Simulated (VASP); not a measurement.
Input of a VASP 6.6.1 run:

Contents of POSCAR:

```
TaSi2
1.0
    4.9711662392      0.0000000000      0.0000000000
   -2.4855831196      4.3051562496      0.0000000000
    0.0000000000      0.0000000000      6.4645979470
Ta Si
3 6
Direct
    0.5000000000      0.0000000000      0.0000000000
    0.5000000000      0.5000000000      0.6666666667
    0.0000000000      0.5000000000      0.3333333333
    0.1569565255      0.3139130510      0.0000000000
    0.8430434745      0.1569565255      0.6666666667
    0.6860869490      0.8430434745      0.3333333333
    0.8430434745      0.6860869490      0.0000000000
    0.1569565255      0.8430434745      0.6666666667
    0.3139130510      0.1569565255      0.3333333333
```

INCAR.step1

```
SYSTEM = TaSi2
ALGO = Normal
EDIFF = 1E-4
ENCUT = 520
GGA = PE
ISMEAR = 0
LASPH = .TRUE.
LCHARG = .FALSE.
LREAL = .FALSE.
LWAVE = .TRUE.
NBANDS = 38
NELM = 60
PREC = Accurate
SIGMA = 0.1
```

The input INCAR.step2:

```
SYSTEM = TaSi2
ALGO = Normal
EDIFF = 1E-7
ENCUT = 520
ISIF = 2
ISMEAR = 0
ISTART = 1
LASPH = .TRUE.
LCHARG = .FALSE.
LMIXTAU = .TRUE.
LREAL = .FALSE.
LWAVE = .FALSE.
METAGGA = R2SCAN
NBANDS = 38
NELM = 60
PREC = Accurate
SIGMA = 0.1
```

Contents of KPOINTS:

```
k-points
0
G
  12 12 6
  0 0 0
```

Potentials or basis: VASP PAW PBE potentials, release 64 (Ta_pv, Si).

Launch:

```sh
$ cat potpaw_PBE.64/Ta_pv/POTCAR potpaw_PBE.64/Si/POTCAR > POTCAR
$ cp INCAR.step1 INCAR
$ mpirun -np 1 vasp_std > vasp.out
$ cp INCAR.step2 INCAR
$ mpirun -np 1 vasp_std > vasp.out
```

(1) Estimate the pressure.

(2) Estimate the largest force.

(3) What does it give for the band gap on the k mesh?

Answers

(1) -9.0 GPa.

(2) 0.006 eV/Å.

(3) zero (an odd number of electrons rules out a gap without spin polarisation).

Caveat: the cell differs from its parent crystal (biaxial strain in the a-b plane: +4.0 %, then relaxed in part); the stress differs along the axes, from -14 to 0 GPa; the PAW data sets were made with another functional, which shifts forces and pressure a little; spin-orbit coupling is left out, which moves the levels of the heavy elements; an odd number of electrons without spin polarisation forces a metal; a magnetic or distorted state may lie lower.

Cost: the r2SCAN single point behind this (9 atoms in its input) needed 28 min of wall time on one MPI rank of Intel Xeon 8259CL. The host was shared with other jobs, which can slow a run.
